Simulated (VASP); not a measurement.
Write the native input for VASP 6.6.1 that does the following.

| Property | Result |
| --- | --- |
| Task | single point |
| Functional | PBE |
| Potentials or basis | VASP PAW PBE potentials, release 64 (Ir) |
| Cutoff | 500 eV |
| k mesh | 17 × 17 × 15 |
| Occupations | fermi-dirac, width 0.1 eV |
| Spin | no spin polarisation |
| Dipole correction | no |
| Further INCAR settings | ALGO = Normal; EDIFF = 1e-06; NBANDS = 10 |

The structure of Ir lies in POSCAR:

```
Ir
1.0
    2.6424693169      0.0000000000      0.0000000000
   -1.3212346585      2.2884455572      0.0000000000
    0.0000000000      0.0000000000      2.5794038860
Ir
1
Direct
    0.0000000000      0.0000000000      0.0000000000
```

This isn't the form of Ir at room conditions, which is fcc.

The input as run:

INCAR

```
  ALGO = Normal
  EDIFF = 1E-6
  ENCUT = 500
  GGA = PE
  GGA_COMPAT = F
  ISIF = 2
  ISMEAR = -1
  LASPH = T
  LCHARG = F
  LREAL = F
  LWAVE = F
  NBANDS = 10
  NELM = 120
  PREC = Accurate
  SIGMA = 0.1
```

KPOINTS

```
k-points
0
Gamma
  17 17 15
```

Potentials or basis: VASP PAW PBE potentials, release 64 (Ir).

The run is started by

```console
$ cat potpaw_PBE.64/Ir/POTCAR > POTCAR
$ mpirun -np 1 vasp_std > vasp.out
```

It gave:

```json
{
 "Pressure": "6.0 GPa",
 "Band gap on the k mesh": "zero (an odd number of electrons rules out a gap without spin polarisation)"
}
```

Caveat: the cell stands under pressure; spin-orbit coupling is left out, which moves the levels of the heavy elements.

It took 44 s on 1 thread of Intel(R) Xeon(R) Processor (Emerald Rapids) (shared host), peak memory 0.16 GiB.
